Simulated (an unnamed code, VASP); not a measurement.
## CoC18 in VASP and in the unnamed code

```
CELL_PARAMETERS angstrom
7.39800 0.00000 0.00000
-3.69900 6.40686 0.00000
0.00000 0.00000 12.00000
ATOMIC_POSITIONS crystal
C 0.99706 0.99290 0.08713
C 0.21790 0.10490 0.08694
C 0.99714 0.32515 0.08657
C 0.21792 0.43464 0.08619
C 0.99429 0.65766 0.08694
C 0.21776 0.76953 0.08391
C 0.32951 0.99303 0.08392
C 0.55328 0.10534 0.08309
C 0.32923 0.32515 0.08658
C 0.55325 0.43739 0.08658
C 0.32922 0.65722 0.08307
C 0.55298 0.76954 0.08392
C 0.66473 0.99304 0.08391
C 0.88820 0.10490 0.08694
C 0.66456 0.32791 0.08619
C 0.88535 0.43739 0.08657
C 0.66459 0.65766 0.08694
C 0.88543 0.76965 0.08713
Co 0.44123 0.88127 0.20749
```

Alike in both runs: functional PBEsol; k mesh 2 × 2 × 1; occupations gaussian, width 0.02 eV; collinear spin.

The unnamed code relaxed the structure, and its values are those at the end. VASP's run is a single point on that final structure, the one shown.

|  | VASP | unnamed code |
| --- | --- | --- |
| version | VASP 6.6.1 | unnamed code |
| potentials or method | VASP PAW PBE potentials, release 64 (C, Co) | scalar-relativistic, plane waves, PAW |
| plane-wave cutoff (eV) | 520 | 420 |
| valence electrons in the cell | 81 | 89 |

```tsv
	VASP	unnamed code	unnamed code less VASP
rms of the force components (eV/Å)	0.013	0.001	-0.0122
net moment per atom (μB)	0.08	0.08	0.000
size of the moment on the site where the two differ most (μB)	1.18	1.10	-0.079
```

VASP's potentials were made for PBE, not for PBEsol. Site moments also hang on the region over which each program counts them. The functional is the same, so the differences come from potentials, cutoffs and numerics. VASP's potentials hold 81 valence electrons a cell and the unnamed code's 89, so a difference there can come from the potentials and not from the codes.

The k mesh is coarse, so the values compare programs but aren't converged.

Time and hardware:

- unnamed code: 50 s of wall time on 2 threads of an AMD EPYC 9R45 (Zen 5), started by `dft run input.yaml --threads 2 --pin off --max-ram 5120MiB --backend cpu --events-out ev --progress --plain --runs-dir out`.

Each time is that of a single run on a host shared with other jobs, which can slow it. The unnamed code's time covers its whole relaxation, of 14 steps. The unnamed code was a development build.
